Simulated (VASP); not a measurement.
# MnHg (Pm-3m) in VASP: single point with PBE

Aim: the single point of MnHg with PBE.

Everything below comes from runs of VASP 6.6.1. Logs are shortened: lines on timing, memory, paths and dates and some standing lists are left out, and cuts for length are marked.

## 1. The cell of the first run

Symmetry: Pm-3m, No. 221, cubic system. The conventional cell has a = 3.315 Å, b = 3.315 Å, c = 3.315 Å, α = 90.00°, β = 90.00°, γ = 90.00°. Within 3.8 Å of Mn (site symmetry m-3m) lie 8 Hg at 2.87 Å and 6 Mn at 3.32 Å. Within 3.8 Å of Hg (site symmetry m-3m) lie 8 Mn at 2.87 Å and 6 Hg at 3.32 Å.

## 2. Single point, PBE, collinear spin, ferromagnetic start

The input, INCAR:

```
SYSTEM = MnHg
PREC = Accurate ; ENCUT = 500
EDIFF = 1E-6 ; ISMEAR = 0
SIGMA = 0.05 ; LREAL = .FALSE.
LASPH = .TRUE. ; NELM = 200
ALGO = Normal ; ISIF = 2
LWAVE = .FALSE. ; LCHARG = .FALSE.
ISPIN = 2 ; MAGMOM = 4.29 0
LORBIT = 11 ; LMAXMIX = 4
GGA = PE ; NBANDS = 24
GGA_COMPAT = .FALSE.
```

The input, KPOINTS:

```
Automatic mesh
0
G
  10 10 10
  0 0 0
```

The input, POSCAR:

```
MnHg
1.0
    3.3150005801      0.0000000000      0.0000000000
    0.0000000000      3.3150005801      0.0000000000
    0.0000000000      0.0000000000      3.3150005801
Mn Hg
1 1
Direct
    0.5000000000      0.5000000000      0.5000000000
    0.0000000000      0.0000000000      0.0000000000
```

Potentials or basis: VASP PAW PBE potentials, release 64 (Mn_pv, Hg).

Started as:

```console
cat potpaw_PBE.64/Mn_pv/POTCAR potpaw_PBE.64/Hg/POTCAR > POTCAR
mpirun -np 1 vasp_std > vasp.out
```

OUTCAR:

```text
SYSTEM = MnHg
   PREC = Accurate
   ENCUT = 500
   EDIFF = 1E-6
   ISMEAR = 0
   LREAL = .FALSE.
   LASPH = .TRUE.
   NELM = 200
   ISIF = 2
   ISPIN = 2
   LORBIT = 11
   GGA = PE

 ion  position               nearest neighbor table
   1  0.500  0.500  0.500-   2 2.87   2 2.87   2 2.87   2 2.87   2 2.87   2 2.87   2 2.87   2 2.87

   2  0.000  0.000  0.000-   1 2.87   1 2.87   1 2.87   1 2.87   1 2.87   1 2.87   1 2.87   1 2.87

  LATTYP: Found a simple cubic cell.
 ALAT       =     3.3150005801

  Lattice vectors:

 A1 = (   3.3150005801,   0.0000000000,   0.0000000000)
 A2 = (   0.0000000000,   3.3150005801,   0.0000000000)
 A3 = (   0.0000000000,   0.0000000000,   3.3150005801)

Analysis of symmetry for initial positions (statically):
=====================================================================
 Subroutine PRICEL returns:
 Original cell was already a primitive cell.

 Routine SETGRP: Setting up the symmetry group for a
 simple cubic supercell.

 Subroutine GETGRP returns: Found 48 space group operations
 (whereof 48 operations were pure point group operations)
 out of a pool of 48 trial point group operations.

The static configuration has the point symmetry O_h .

Analysis of symmetry for dynamics (positions and initial velocities):
=====================================================================
 Subroutine PRICEL returns:
 Original cell was already a primitive cell.

 Routine SETGRP: Setting up the symmetry group for a
 simple cubic supercell.

 Subroutine GETGRP returns: Found 48 space group operations
 (whereof 48 operations were pure point group operations)
 out of a pool of 48 trial point group operations.

The dynamic configuration has the point symmetry O_h .

Analysis of structural, dynamic, and magnetic symmetry:
=====================================================================
 Subroutine PRICEL returns:
 Original cell was already a primitive cell.

 Routine SETGRP: Setting up the symmetry group for a
 simple cubic supercell.

 Subroutine GETGRP returns: Found 48 space group operations
 (whereof 48 operations were pure point group operations)
 out of a pool of 48 trial point group operations.

The overall configuration has the point symmetry O_h .

 Subroutine INISYM returns: Found 48 space group operations
 (whereof 48 operations are pure point group operations),
 and found     1 'primitive' translations

----------------------------------------------------------------------------------------

                                     Primitive cell

  volume of cell :      36.4293

  direct lattice vectors                    reciprocal lattice vectors
     3.315000580  0.000000000  0.000000000     0.301659072  0.000000000  0.000000000
     0.000000000  3.315000580  0.000000000     0.000000000  0.301659072  0.000000000
     0.000000000  0.000000000  3.315000580     0.000000000  0.000000000  0.301659072

  length of vectors
     3.315000580  3.315000580  3.315000580     0.301659072  0.301659072  0.301659072

  position of ions in fractional coordinates (direct lattice)
     0.500000000  0.500000000  0.500000000
     0.000000000  0.000000000  0.000000000

  ion indices of the primitive-cell ions
   primitive index   ion index
                 1           1
                 2           2

----------------------------------------------------------------------------------------

 KPOINTS: Automatic mesh

Automatic generation of k-mesh.
 Grid dimensions read from file:
 generate k-points for:   10   10   10

 Generating k-lattice:

  Cartesian coordinates                     Fractional coordinates (reciprocal lattice)
     0.030165907  0.000000000  0.000000000     0.100000000  0.000000000  0.000000000
     0.000000000  0.030165907  0.000000000     0.000000000  0.100000000  0.000000000
     0.000000000  0.000000000  0.030165907     0.000000000  0.000000000  0.100000000

  Length of vectors
     0.030165907  0.030165907  0.030165907

  Shift w.r.t. Gamma in fractional coordinates (k-lattice)
     0.000000000  0.000000000  0.000000000

 Subroutine IBZKPT returns following result:
 ===========================================

 Found     56 irreducible k-points:

 Following reciprocal coordinates:
            Coordinates               Weight
  0.000000  0.000000  0.000000      1.000000
  0.100000  0.000000  0.000000      6.000000
  0.200000  0.000000  0.000000      6.000000
  0.300000  0.000000  0.000000      6.000000
  0.400000  0.000000  0.000000      6.000000
  0.500000  0.000000  0.000000      3.000000
[... 16 lines left out ...]
  0.200000  0.100000  0.100000     24.000000
  0.300000  0.100000  0.100000     24.000000
 [... further k-points ...]
   k-points           NKPTS =     56   k-points in BZ     NKDIM =     56   number of bands    NBANDS=     24
   number of dos      NEDOS =    301   number of ions     NIONS =      2
   total plane-waves  NPLWV =  13824
   dimension x,y,z NGX =    24 NGY =   24 NGZ =   24
   dimension x,y,z NGXF=    48 NGYF=   48 NGZF=   48
   ions per type =               1   1
   NGX,Y,Z   is equivalent  to a cutoff of  12.04, 12.04, 12.04 a.u.
   NGXF,Y,Z  is equivalent  to a cutoff of  24.07, 24.07, 24.07 a.u.
 SYSTEM =  MnHg
   PREC   = accura    normal or accurate (medium, high low for compatibility)
   ISTART =      0    job   : 0-new  1-cont  2-samecut
   ICHARG =      2    charge: 1-file 2-atom 10-const
   ISPIN  =      2    spin polarized calculation?
   LNONCOLLINEAR =      F non collinear calculations
   LSORBIT =      F    spin-orbit coupling
   LASPH  =      T    aspherical Exc in radial PAW
   ENCUT  =  500.0 eV  36.75 Ry    6.06 a.u.   6.04  6.04  6.04*2*pi/ulx,y,z
   NELM   =    200;   NELMIN=  2; NELMDL= -5     # of ELM steps
   EDIFF  = 0.1E-05   stopping-criterion for ELM
   LREAL  =      F    real-space projection
   EDIFFG = 0.1E-04   stopping-criterion for IOM
   NSW    =      0    number of steps for IOM
   IBRION =     -1    ionic relax: 0-MD 1-quasi-New 2-CG
   NFREE  =      0    steps in history (QN), initial steepest desc. (CG)
   ISIF   =      2    stress and relaxation
   ISYM   =      2    0-nonsym 1-usesym 2-fastsym
   POTIM  = 0.5000    time-step for ionic-motion
   TEBEG  =    0.0;   TEEND  =   0.0 temperature during run
   PSTRESS=    0.0 pullay stress
   NELECT =      25.0000    total number of electrons
   NUPDOWN=      -1.0000    fix difference up-down
   EMIN   =  10.00;   EMAX   =-10.00  energy-range for DOS
   EFERMI =   0.00;   METHOD = LEGACY
   ISMEAR =     0;   SIGMA  =   0.05  broadening in eV -4-tet -1-fermi 0-gaus
   EFERMI_NEDOS =   21; number of points for ismear=-14 and -15
   IALGO  =     38    algorithm
   IMIX   =      4    mixing-type and parameters
     AMIX     =   0.40;   BMIX     =  1.00
     AMIX_MAG =   1.60;   BMIX_MAG =  1.00
  volume/ion in A,a.u.               =      18.21       122.92
  Fermi-wavevector in a.u.,A,eV,Ry     =   1.444013  2.728790 28.370524  2.085175
  Thomas-Fermi vector in A             =   2.562356
   LORBIT       =     11    0 simple, 1 ext, 2 COOP (PROOUT), +10 PAW based schemes
   GGA     = PE    functional components
   LHFCALC =     F    Hartree Fock is set to
   AEXX    =    0.0000 exact exchange contribution
   IVDW    =     0    specifies the selected vdW correction
   LEPSILON=     F    determine dielectric tensor
   LRPA    =     F    only Hartree local field effects (RPA)
 spin polarized calculation
 Gauss-broadening in eV      SIGMA  =   0.05
  energy-cutoff  :      500.00
  volume of cell :       36.43
 maximum number of plane-waves:       952
   NGX = 13   NGY = 13   NGZ = 13

 number of electron      24.9999960 magnetization       3.9404691

 Free energy of the ion-electron system (eV)
  ---------------------------------------------------
  ext. energy  EPLUGINS =         0.00000000
  ---------------------------------------------------
  free energy    TOTEN  =        -8.49003847 eV

  energy without entropy =       -8.48744329  energy(sigma->0) =       -8.48874088

 E-fermi :   5.5591     XC(G=0): -11.6826

 val. band max:        5.5451841938   @ k =   0.4000   0.2000   0.2000
 cond. band min:       5.5741103240   @ k =   0.3000   0.2000   0.2000
 fundamental gap:      0.0289261302
 Fermi energy:         5.5590515948

 spin component 1

 k-point     1 :       0.0000    0.0000    0.0000
  band No.  band energies     occupation
      1     -44.6645      1.00000
      2     -44.6645      1.00000
      3     -44.6645      1.00000
      4      -4.1220      1.00000
      5      -2.7265      1.00000
      6      -2.7265      1.00000
[... 16 lines left out ...]
     23      22.5676      0.00000
     24      26.3160      0.00000
[... 598 lines left out ...]
      2     -44.6653      1.00000
      3     -44.6653      1.00000
      4      -2.8034      1.00000
      5      -2.4358      1.00000
      6      -2.0574      1.00000
[... 16 lines left out ...]
     23      22.1782      0.00000
     24      22.9274      0.00000

 [... further k-points ...]

 spin component 2

 k-point     1 :       0.0000    0.0000    0.0000
  band No.  band energies     occupation
      1     -40.5967      1.00000
      2     -40.5967      1.00000
      3     -40.5967      1.00000
      4      -3.8985      1.00000
      5      -2.7054      1.00000
      6      -2.7054      1.00000
[... 16 lines left out ...]
     23      22.5977      0.00000
     24      27.2924      0.00000
[... 598 lines left out ...]
      2     -40.5976      1.00000
      3     -40.5976      1.00000
      4      -2.6957      1.00000
      5      -2.4579      1.00000
      6      -1.9820      1.00000
[... 16 lines left out ...]
     23      22.4812      0.00000
     24      23.6073      0.00000

 [... further k-points ...]

------------------------ aborting loop because EDIFF is reached ----------------------------------------

  FORCE on cell =-STRESS in cart. coord.  units (eV):
  Direction    XX          YY          ZZ          XY          YZ          ZX
  --------------------------------------------------------------------------------------
  -------------------------------------------------------------------------------------
  Total        0.2657690      0.2657690      0.2657690     -0.0000000      0.0000000     -0.0000000
  in kB       11.6886407     11.6886407     11.6886407     -0.0000000      0.0000000     -0.0000000
  external PRESSURE =      11.6886407 kB  Pullay stress =       0.0000000 kB

 VOLUME and BASIS-vectors are now :
 -----------------------------------------------------------------------------
  energy-cutoff  :      500.00
  volume of cell :       36.43
      direct lattice vectors                 reciprocal lattice vectors
     3.315000580  0.000000000  0.000000000     0.301659072  0.000000000  0.000000000
     0.000000000  3.315000580  0.000000000     0.000000000  0.301659072  0.000000000
     0.000000000  0.000000000  3.315000580     0.000000000  0.000000000  0.301659072

 POSITION                                       TOTAL-FORCE (eV/Angst)
 -----------------------------------------------------------------------------------
      1.65750      1.65750      1.65750         0.000000      0.000000      0.000000
      0.00000      0.00000      0.00000         0.000000      0.000000      0.000000
 -----------------------------------------------------------------------------------
    total drift:                                0.000000      0.000000     -0.000000

  FREE ENERGIE OF THE ION-ELECTRON SYSTEM (eV)
  ---------------------------------------------------
  free  energy   TOTEN  =        -8.4900384690 eV

  energy  without entropy=       -8.4874432915  energy(sigma->0) =       -8.48874088

 total charge

# of ion       s       p       d       tot
------------------------------------------
    1        0.252   6.174   4.974  11.400
    2        0.819   0.518   9.255  10.591
--------------------------------------------------
tot          1.071   6.692  14.229  21.991

 magnetization (x)

# of ion       s       p       d       tot
------------------------------------------
    1        0.028   0.017   3.799   3.844
    2       -0.041  -0.059   0.048  -0.051
--------------------------------------------------
tot         -0.012  -0.042   3.847   3.793
```

It took 44 s on 1 thread of Intel Xeon (Emerald Rapids), shared host; peak memory 0.2 GiB.

Results:

```yaml
Free_energy: -8.4900 eV
Pressure: 1.2 GPa
Net_moment: 3.94 μB per cell
Site_moments: Mn +3.84; Hg -0.05 μB
Valence_electrons_inside_the_program's_atomic_spheres: Mn 11.40; Hg 10.59
```

Levels at points of the mesh, in eV from the Fermi level:
Spin up:
| k point | band 11 | band 12 | band 13 | band 14 | band 15 | band 16 | band 17 | band 18 |
| --- | --- | --- | --- | --- | --- | --- | --- | --- |
| (0.00, 0.00, 0.00) | -3.00 | -2.12 | -2.12 | -2.12 | 4.85 | 4.85 | 4.85 | 8.53 |
| (0.50, 0.00, 0.00) | -3.36 | -2.82 | -2.82 | -2.33 | -1.64 | 10.01 | 10.01 | 10.52 |
| (0.50, 0.50, 0.00) | -2.14 | -2.14 | -2.09 | -1.70 | -1.70 | 0.58 | 2.83 | 11.75 |
| (0.50, 0.50, 0.50) | -3.77 | -2.07 | -2.07 | 0.42 | 4.08 | 4.08 | 4.08 | 4.45 |
Spin down:
```tsv
k point	band 7	band 8	band 9	band 10	band 11	band 12	band 13	band 14	band 15	band 16
(0.00, 0.00, 0.00)	-7.09	-7.09	-7.09	0.30	0.30	1.44	1.44	1.44	5.22	5.22
(0.50, 0.00, 0.00)	-7.45	-6.99	-5.02	-4.47	-0.05	0.39	0.39	1.25	2.01	10.58
(0.50, 0.50, 0.00)	-7.51	-6.54	-3.53	-1.45	-1.45	0.47	1.27	1.27	1.85	3.15
(0.50, 0.50, 0.50)	-6.51	-6.51	-1.61	-1.61	-1.61	0.29	1.89	1.89	5.54	5.54
```

Caveat: spin-orbit coupling is left out, which moves the levels of the heavy elements.
